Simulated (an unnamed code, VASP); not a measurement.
Cd: VASP beside the unnamed code

```
CELL_PARAMETERS angstrom
2.94228 0.00000 0.00000
-1.47114 2.54809 0.00000
0.00000 0.00000 11.28190
ATOMIC_POSITIONS crystal
Cd 0.00000 0.00000 0.00000
Cd 0.33333 0.66667 0.25000
Cd 0.00000 0.00000 0.50000
Cd 0.66667 0.33333 0.75000
```

Alike in both runs: functional PBEsol; k mesh 18 × 18 × 4; occupations gaussian, width 0.1 eV; no spin polarisation.

The unnamed code relaxed the structure, and its values are those at the end. VASP's run is a single point on that final structure, the one shown.

|  | VASP | unnamed code |
| --- | --- | --- |
| version | VASP 6.6.1 | unnamed code |
| potentials or method | VASP PAW PBE potentials, release 64 (Cd) | scalar-relativistic, plane waves, PAW |
| plane-wave cutoff (eV) | 520 | 420 |
| valence electrons in the cell | 48 | 80 |

|  | VASP | unnamed code | unnamed code less VASP |
| --- | --- | --- | --- |
| gap on the k mesh at the Fermi level (eV) | none | none | - |
| pressure (GPa) | 0.4 | 0.0 | -0.40 |

VASP's potentials were made for PBE, not for PBEsol. A gap of «none» marks a metal or a gap that the smearing closes. VASP's potentials hold 48 valence electrons a cell and the unnamed code's 80, so a difference there can come from the potentials and not from the codes.

How long it took:

|  | VASP | unnamed code |
| --- | --- | --- |
| wall time | not given | 97 s |
| run on | 1 core | 1 thread |
| processor | Intel Xeon 6975P-C (Granite Rapids) | Arm Neoverse V1 |
| launch command | `mpirun -np 1 vasp_std > vasp.out` | `dft run input.yaml --threads 1 --pin off --max-ram 2560MiB --backend cpu --events-out ev --progress --plain --runs-dir out` |

Each run was timed once on a host shared with other jobs, which can slow it. The unnamed code's time covers its whole relaxation, of 4 steps. The unnamed code was a development build. These times show the scale of the cost.
